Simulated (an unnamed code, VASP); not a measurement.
Two plane-wave programs on Ru

INCAR

```
SYSTEM = Ru
PREC = Accurate
ENCUT = 520
EDIFF = 1E-7
ISMEAR = -1
SIGMA = 0.1
LREAL = .False.
LASPH = .True.
NELM = 80
ALGO = Normal
ISIF = 2
LWAVE = .False.
LCHARG = .True.
GGA = B5
ALDAX = 1.0
AGGAX = 1.0
AGGAC = 1.0
ALDAC = 0.0
LELF = .True.
LVHAR = .True.
NBANDS = 36
```

File KPOINTS:

```
Automatic mesh
0
Gamma
  15 15 4
  0 0 0
```

The input POSCAR:

```
Ru
1.0
    2.8595269444      0.0000000000      0.0000000000
   -1.4297634722      2.4764229767      0.0000000000
    0.0000000000      0.0000000000      9.1695357646
Ru
4
Direct
    1.0000000000      1.0000000000      1.0000000000
    1.0000000000      1.0000000000      0.5000000000
    0.3333333333      0.6666666667      0.2500000000
    0.6666666667      0.3333333333      0.7500000000
```

Input for the unnamed code:

```yaml
crystal:
  lattice:
    - [2.8595269444, 0.0, 0.0]
    - [-1.4297634722, 2.4764229767, 0.0]
    - [0.0, 0.0, 9.1695357646]
  atoms:
    - { symbol: Ru, position: [1.0, 1.0, 1.0] }
    - { symbol: Ru, position: [1.0, 1.0, 0.5] }
    - { symbol: Ru, position: [0.3333333333, 0.6666666667, 0.25] }
    - { symbol: Ru, position: [0.6666666667, 0.3333333333, 0.75] }
hamiltonian:
  xc: blyp
  pseudopotentials:
    kind: paw
    paw:
      Ru: "pseudopotentials/Ru.paw"
basis:
  ecutwfc: 420
  fft_grid_basis: typed
kpoints:
  mp_grid: { grid: [15, 15, 4], shift: [0, 0, 0] }
magnetization:
  spin_polarized: false
scf:
  occupations: { method: fermi_dirac, width: 0.1 }
  lower_state_search: "off"
output:
  stress: true
  write_density: true
  write_potential: true
  elf: true
  volumetric_format: npy
```

Alike in both runs: task single point; functional BLYP; k mesh 15 × 15 × 4; occupations fermi-dirac, width 0.1 eV; no spin polarisation.

|  | VASP | unnamed code |
| --- | --- | --- |
| version | VASP 6.6.1 | unnamed code |
| potentials or method | VASP PAW PBE potentials, release 64 (Ru_pv) | plane waves (420 eV) with PAW, scalar-relativistic |
| plane-wave cutoff (eV) | 520 | 420 |
| valence electrons in the cell | 56 | 64 |

The unnamed code gave:

- pressure (GPa): -22.6
- traceless stress, the component that is largest in VASP (GPa): -0.22

Task: What did VASP give for the same quantities?

Result: Pressure (GPa): -22.2; traceless stress, the component that is largest in VASP (GPa): -0.21.

VASP's potentials were made for PBE, not for BLYP. VASP's potentials hold 56 valence electrons a cell and the unnamed code's 64, so a difference there can come from the potentials and not from the codes.
